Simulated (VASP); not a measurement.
The system is CdAg.

```
Cd Ag
1.0
     4.75954    0.00000    0.00000
     0.00000    1.47540    2.70022
     0.00000   -1.47540    2.70022
Cd Ag
1 1
Direct
  0.50000 0.66056 0.66056
  0.00000 0.33944 0.33944
```

```yaml
Program: VASP 6.6.1
Task: relaxation of cell and atoms
Functional: PBEsol
Potentials_or_basis: VASP PAW PBE potentials, release 64 (Cd, Ag)
Cutoff: 500 eV
k_mesh: 4 × 7 × 7
Occupations: gaussian, width 0.05 eV
Spin: no spin polarisation
```

At the start: pressure -2.8 GPa; volume 18.96 Å³/atom.

How do energy, volume and symmetry change on relaxing?

Over 15 steps the energy falls by 18.8 meV/atom and the volume is 18.40 Å³/atom (-2.9 %); space group Amm2 (No. 38, to 0.1 Å) before, P-6m2 (No. 187, to 0.1 Å).

Step by step:
```tsv
step	energy change (eV)	largest force (eV/Å)	pressure (GPa)	volume (Å³)
1	0.0000	0.0322	-2.78	37.92
2	-0.0294	0.0617	1.55	36.13
3	-0.0299	0.0575	1.02	36.31
4	-0.0348	0.0668	0.17	36.69
5	-0.0356	0.0699	-0.19	36.87
6	-0.0356	0.0710	-0.33	36.94
7	-0.0356	0.0708	-0.30	36.92
8	-0.0363	0.0627	0.05	36.80
9	-0.0364	0.0591	0.20	36.74
10	-0.0371	0.0381	0.06	36.80
11	-0.0375	0.0088	-0.14	36.88
12	-0.0377	0.0011	0.09	36.77
13	-0.0377	0.0015	0.08	36.78
14	-0.0377	0.0006	-0.07	36.83
15	-0.0377	0.0012	0.00	36.81
```

Final structure:
```
Cd Ag
1.0
     4.59812    0.00000    0.00000
     0.00000    1.51981    2.63349
     0.00000   -1.51981    2.63349
Cd Ag
1 1
Direct
  0.50000 0.66656 0.66656
  0.00000 0.33344 0.33344
```

Caveat: the PAW data sets were made with another functional, which shifts forces and pressure a little.

Run time: the PBEsol cell relaxation behind this (2 atoms in its input) took 3.8 min (wall time) on one MPI rank of AMD EPYC (Zen 4). Launch command: `mpirun -np 1 vasp_std > vasp.out`. The host was shared, so the time is rough.
